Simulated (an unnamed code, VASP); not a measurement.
# Pd3PtS8 in VASP and in the unnamed code

```
Pd Pt S
1.0
     5.48634    0.00014   -0.00418
    -0.00350    5.57736   -0.00687
    -0.06155   -0.06893    9.01347
Pd Pt S
3 1 8
Direct
  0.00000 0.00000 0.00000
  0.50000 0.00000 0.50000
  0.00000 0.50000 0.50000
  0.50000 0.50000 0.00000
  0.89577 0.11237 0.57006
  0.60588 0.88718 0.07047
  0.39400 0.38760 0.43001
  0.10740 0.61081 0.93026
  0.10423 0.88763 0.42994
  0.39412 0.11282 0.92953
  0.60600 0.61240 0.56999
  0.89260 0.38919 0.06974
```

Alike in both runs: task single point; functional LDA; k mesh 6 × 6 × 4; occupations gaussian, width 0.02 eV; no spin polarisation.

|  | VASP | unnamed code |
| --- | --- | --- |
| version | VASP 6.6.1 | unnamed code |
| potentials or method | VASP PAW LDA potentials, release 64 (Pd, Pt, S) | scalar-relativistic, plane waves, PAW |
| plane-wave cutoff (eV) | 520 | 420 |
| valence electrons in the cell | 88 | 120 |

The unnamed code gave:

```
gap on the k mesh at the Fermi level (eV)                     : 0.77
least direct gap on the mesh (eV)                             : 1.36
pressure (GPa)                                                : -5.5
traceless stress, the component that is largest in VASP (GPa) : 2.62
rms of the force components (eV/Å)                            : 0.184
```

Task: Which values does VASP return?

Result: gap on the k mesh at the Fermi level (eV): 0.76; least direct gap on the mesh (eV): 1.36; pressure (GPa): -5.6; traceless stress, the component that is largest in VASP (GPa): 2.57; rms of the force components (eV/Å): 0.183.

LDA's correlation is that of Perdew and Zunger in VASP and of Perdew and Wang (1992) in the unnamed code. Atom by atom the forces differ by 0.040 eV/Å (rms over components). VASP's potentials hold 88 valence electrons a cell and the unnamed code's 120, so a difference there can come from the potentials and not from the codes.

Spin-orbit coupling is off throughout.

How long it took:

- unnamed code: 211 s of wall time on 4 threads of an Intel Xeon at 2.5 GHz (Skylake/Cascade Lake), started by `dft run input.yaml --threads 4 --pin off --max-ram 8192MiB --backend cpu --events-out ev --progress --plain --runs-dir out`.

Each run was timed once on a shared host, so it is rough. A run may also have computed things that aren't shown. The unnamed code was a development build. These times show the scale of the cost.
